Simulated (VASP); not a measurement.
Crystal: CsPbCl3.

```
CELL_PARAMETERS angstrom
5.60500 0.00000 0.00000
0.00000 5.60500 0.00000
0.00000 0.00000 5.60500
ATOMIC_POSITIONS crystal
Pb 0.50000 0.50000 0.50000
Cs 0.00000 0.00000 0.00000
Cl 0.50000 0.00000 0.50000
Cl 0.00000 0.50000 0.50000
Cl 0.50000 0.50000 0.00000
```

Base run:

```yaml
Program: VASP 6.6.1
Functional: PBE
Potentials_or_basis: VASP PAW PBE potentials, release 64 (Pb_d, Cs_sv, Cl)
Cutoff: 520 eV
k_mesh: 4 × 4 × 4
Occupations: fermi-dirac, width 0.05 eV
Spin: non-collinear spin, zero start, spin-orbit coupling
Starting_moments: "[[0.0, 0.0, 0.0], [0.0, 0.0, 0.0], [0.0, 0.0, 0.0], [0.0, 0.0, 0.0], [0.0, 0.0, 0.0]] μB"
```

Its results: pressure 1.7 GPa; net moment 0.00 μB per cell.

Q: The run is repeated on the same cell with these changes: functional from PBE to PBEsol; further incar settings from ALGO = Normal; EDIFF = 1e-07; NBANDS = 59 to ALGO = Normal; EDIFF = 1e-06; NBANDS = 59. What comes out?

A: Pressure 0.2 GPa; net moment 0.00 μB per cell.

Caveats: the PAW data sets were made with another functional, which shifts forces and pressure a little (at least some runs).

Wall times with 5 atoms in the input: PBEsol single point with spin-orbit coupling, 1.9 min; PBE single point with spin-orbit coupling, 2.2 min. They ran on one MPI rank of Intel Xeon 6975P-C (Granite Rapids). Launch command: `mpirun -np 1 vasp_ncl > vasp.out`. Each time covers all that its run computed. The hosts were shared with other jobs.
